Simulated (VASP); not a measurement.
Crystal: SnH2.

```
Sn H
1.0
     0.00000    2.85353    2.85353
     2.85353    0.00000    2.85353
     2.85353    2.85353    0.00000
Sn H
1 2
Direct
  0.75000 0.75000 0.75000
  0.25000 0.25000 0.25000
  0.50000 0.50000 0.50000
```

* Program: VASP 6.6.1
* Task: relaxation of cell and atoms
* Functional: PBE
* Potentials or basis: VASP PAW PBE potentials, release 64 (Sn_d, H)
* Cutoff: 500 eV
* k mesh: 4 × 4 × 4
* Occupations: gaussian, width 0.15 eV
* Spin: no spin polarisation

At the start: pressure -8.2 GPa; volume 15.49 Å³/atom.

Question: How do energy, volume and symmetry change on relaxing?

Answer: Over 4 steps the energy falls by 111.7 meV/atom and the volume is 11.84 Å³/atom (-23.5 %); space group F-43m (No. 216, to 0.05 Å).

The path:
```tsv
step	energy change (eV)	largest force (eV/Å)	pressure (GPa)	volume (Å³)
1	0.0000	0.0000	-8.17	46.47
2	-0.2244	0.0000	-5.62	41.36
3	-0.3294	0.0000	-1.56	36.92
4	-0.3352	0.0000	0.27	35.53
```

Final structure:
```yaml
crystal:
  lattice:
    - [0.00000, 2.60939, 2.60939]
    - [2.60939, 0.00000, 2.60939]
    - [2.60939, 2.60939, 0.00000]
  atoms:
    - { symbol: Sn, position: [0.75000, 0.75000, 0.75000] }
    - { symbol: H, position: [0.25000, 0.25000, 0.25000] }
    - { symbol: H, position: [0.50000, 0.50000, 0.50000] }
```

Caveat: the k points lie up to 0.52 Å⁻¹ apart in the final cell; the volume moved by over 15 % at a fixed basis, so the end points are rough.

The PBE cell relaxation behind this (3 atoms in its input) took 43 s on one MPI rank of Intel Xeon 8259CL. The command was `mpirun -np 1 vasp_std > vasp.out`. The host was shared, so the time is rough.
